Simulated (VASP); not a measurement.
Here is a VASP 6.6.1 calculation.

File INCAR:

```
SYSTEM = CsHgCl3
  PREC = Accurate
  ENCUT = 500
  EDIFF = 1E-6
  ISMEAR = -1
  SIGMA = 0.05
  LREAL = .False.
  LASPH = .True.
  NELM = 120
  ALGO = Normal
  ISIF = 2
  LWAVE = .False.
  LCHARG = .False.
  GGA = CA
  NBANDS = 29
  GGA_COMPAT = .False.
```

The input KPOINTS:

```
Automatic mesh
0
Gamma
  4 4 4
  0 0 0
```

File POSCAR:

```
CsHgCl3
1.0
    3.8130770000      2.2014810000      3.1266940000
   -3.8130770000      2.2014810000      3.1266940000
    0.0000000000     -4.4029620000      3.1266940000
Cs Hg Cl
1 1 3
Direct
    0.0088520000      0.0088520000      0.0088520000
    0.5182390000      0.5182390000      0.5182390000
    0.5168000000      0.5168000000      0.0173090000
    0.5168000000      0.0173090000      0.5168000000
    0.0173090000      0.5168000000      0.5168000000
```

Potentials or basis: VASP PAW LDA potentials, release 64 (Cs_sv, Hg, Cl).

The run is started by

```console
$ cat potpaw_LDA.64/Cs_sv/POTCAR potpaw_LDA.64/Hg/POTCAR potpaw_LDA.64/Cl/POTCAR > POTCAR
$ mpirun -np 1 vasp_std > vasp.out
```

Estimate the pressure.

-3.6 GPa.

What does it give for the largest force?

0.024 eV/Å.

Estimate the band gap on the k mesh.

zero (bands 21 and 22 overlap by 0.73 eV).

Forces on the atoms (eV/Å):
```
Cs   0.000  0.000  0.019
Hg   0.000  0.000 -0.024
Cl   0.000  0.000  0.002
Cl   0.000  0.000  0.002
Cl   0.000  0.000  0.002
```

Caveat: the cell stands under tension; spin-orbit coupling is left out, which moves the levels of the heavy elements.

The LDA single point behind this (5 atoms in its input) took 2.2 min on one MPI rank of Intel Xeon 8481C. The host was shared with other jobs, which can slow a run.
